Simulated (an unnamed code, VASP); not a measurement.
# GaSb: VASP beside the unnamed code

```
CELL_PARAMETERS angstrom
0.00000 3.44894 2.93626
2.93626 0.00000 2.93626
2.93626 3.44894 0.00000
ATOMIC_POSITIONS crystal
Ga 0.00000 0.00000 0.00000
Sb 0.75000 0.75000 0.75000
```

Change from the starting cell: strain +e along x and -e along y +0.0000, strain +e along z and -e/2 along x and y +0.1100.

Alike in both runs: task single point; functional PBE; k mesh 12 × 12 × 12; occupations gaussian, width 0.15 eV; no spin polarisation.

|  | VASP | unnamed code |
| --- | --- | --- |
| version | VASP 6.6.1 | unnamed code |
| potentials or method | VASP PAW PBE potentials, release 64 (Ga_d, Sb) | scalar-relativistic, plane waves, PAW |
| plane-wave cutoff (eV) | 500 | 420 |
| valence electrons in the cell | 18 | 28 |

```csv
,VASP,unnamed code,unnamed code less VASP
gap on the k mesh at the Fermi level (eV),none,none,-
pressure (GPa),0.4,0.4,-0.05
"traceless stress, the component that is largest in VASP (GPa)",-5.35,-5.36,-0.013
```

A gap of «none» marks a metal or a gap that the smearing closes. VASP's potentials hold 18 valence electrons a cell and the unnamed code's 28, so a difference there can come from the potentials and not from the codes.

Spin-orbit coupling is off throughout.

Cost of the runs:

|  | VASP | unnamed code |
| --- | --- | --- |
| wall time | not given | 7.1 s |
| run on | 1 core | 1 thread |
| processor | Intel Xeon 6975P-C (Granite Rapids) | Intel Xeon 6975P-C (Granite Rapids) |
| launch command | `mpirun -np 1 vasp_std > vasp.out` | `dft run input.yaml --threads 1 --pin off --max-ram 2048MiB --backend cpu --events-out ev --progress --plain --runs-dir out` |

Each run was timed once on a host shared with other jobs, which can slow it. A time includes anything else that the run computed. The unnamed code was a development build.
